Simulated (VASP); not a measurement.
GdN:

```xyz
2
Lattice="3.1870 0.0000 0.0000 0.0000 3.1870 0.0000 0.0000 0.0000 3.9440" Properties=species:S:1:pos:R:3 pbc="T T T"
Gd    0.0000    0.0000    0.0000
N     1.5935    1.5935    1.9720
```

The cell was generated, and may not be a known phase.

- Program: VASP 6.6.1
- Task: relaxation of cell and atoms
- Functional: PBE
- Potentials or basis: VASP PAW PBE potentials, release 64 (Gd, N)
- Cutoff: 800 eV
- k mesh: 6 × 6 × 4
- Occupations: gaussian, width 0.1 eV
- Spin: collinear spin, ferromagnetic start
- Starting moments: [7.0, 0.0] μB

At the start: pressure -20.5 GPa; volume 20.03 Å³/atom.

Question: How do energy, volume and symmetry change on relaxing?

Answer: Over 8 steps the energy falls by 1009.0 meV/atom and the volume is 13.99 Å³/atom (-30.2 %); space group P4/mmm (No. 123, to 0.1 Å) before, Pm-3m (No. 221, to 0.1 Å); moment 6.99 μB per cell.

The path:
| step | energy change (eV) | largest force (eV/Å) | pressure (GPa) | volume (Å³) |
| --- | --- | --- | --- | --- |
| 1 | 0.0000 | 0.0000 | -20.47 | 40.06 |
| 2 | -1.8736 | 0.0000 | 9.80 | 26.27 |
| 3 | -2.0064 | 0.0000 | -1.09 | 28.13 |
| 4 | -2.0082 | 0.0000 | -3.22 | 28.59 |
| 5 | -2.0087 | 0.0000 | -2.21 | 28.37 |
| 6 | -2.0143 | 0.0000 | 2.52 | 27.45 |
| 7 | -2.0173 | 0.0000 | 0.64 | 27.80 |
| 8 | -2.0180 | 0.0000 | -0.27 | 27.98 |

Final structure:
```
CELL_PARAMETERS angstrom
3.03624 0.00000 0.00000
0.00000 3.03624 0.00000
0.00000 0.00000 3.03487
ATOMIC_POSITIONS crystal
Gd 0.00000 0.00000 0.00000
N 0.50000 0.50000 0.50000
```

Caveat: the k points lie up to 0.52 Å⁻¹ apart in the final cell, too coarse for converged energies and pressures of a metal; the volume moved by over 15 % at a fixed basis, so the end points are rough; a cell with one magnetic atom can't hold antiferromagnetic order, which such compounds often take; semilocal functionals describe open f shells poorly, which spoils levels, moments and volumes.

The PBE cell relaxation behind this (2 atoms in its input) took 28 min of wall time on 4 MPI ranks of Intel Xeon Platinum 8259CL (Skylake/Cascade Lake). The command was `mpirun -np 4 vasp_std > vasp.out`. The host was shared with other jobs, which can slow a run.
